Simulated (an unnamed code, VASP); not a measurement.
# CoBr4: VASP beside the unnamed code

```xyz
5
Lattice="-3.2261 3.2261 3.2261 3.2261 -3.2261 3.2261 3.2261 3.2261 -3.2261" Properties=species:S:1:pos:R:3 pbc="T T T"
Co    0.0000    0.0000    0.0000
Br    1.6130    1.6130   -1.6130
Br    1.6130   -1.6130    1.6130
Br   -1.6130    1.6130    1.6130
Br    1.6130    1.6130    1.6130
```

Change from the starting cell: species swapped into the CrGa4 type (Im-3m, No. 229).

Alike in both runs: functional PBE; k mesh 8 × 8 × 8; occupations gaussian, width 0.1 eV; collinear spin.

The unnamed code relaxed the structure, and its values are those at the end. VASP's run is a single point on that final structure, the one shown.

```csv
,VASP,unnamed code
version,VASP 6.6.1,unnamed code
potentials or method,"VASP PAW PBE potentials, release 64 (Co, Br)","scalar-relativistic, plane waves, PAW"
plane-wave cutoff (eV),520,420
valence electrons in the cell,37,45
```

```tsv
	VASP	unnamed code	unnamed code less VASP
gap on the k mesh at the Fermi level (eV)	none	none	-
pressure (GPa)	-0.1	0.0	+0.09
net moment per atom (μB)	0.47	0.47	+0.003
size of the moment on the site where the two differ most (μB)	2.33	2.37	+0.037
```

Site moments also hang on the region over which each program counts them. A gap of «none» marks a metal or a gap that the smearing closes. VASP's potentials hold 37 valence electrons a cell and the unnamed code's 45, so a difference there can come from the potentials and not from the codes.

How long it took:

|  | VASP | unnamed code |
| --- | --- | --- |
| wall time | not given | 15 s |
| run on | 1 core | 1 thread |
| processor | Intel Xeon 8259CL | AMD EPYC 9R45 (Zen 5) |
| launch command | `mpirun -np 1 vasp_std > vasp.out` | `dft run input.yaml --threads 1 --pin off --max-ram 2560MiB --backend cpu --events-out ev --progress --plain --runs-dir out` |

Each run was timed once on a shared host, so it is rough. The unnamed code's time covers its whole relaxation, of 2 steps. The unnamed code was a development build. These times show the scale of the cost.
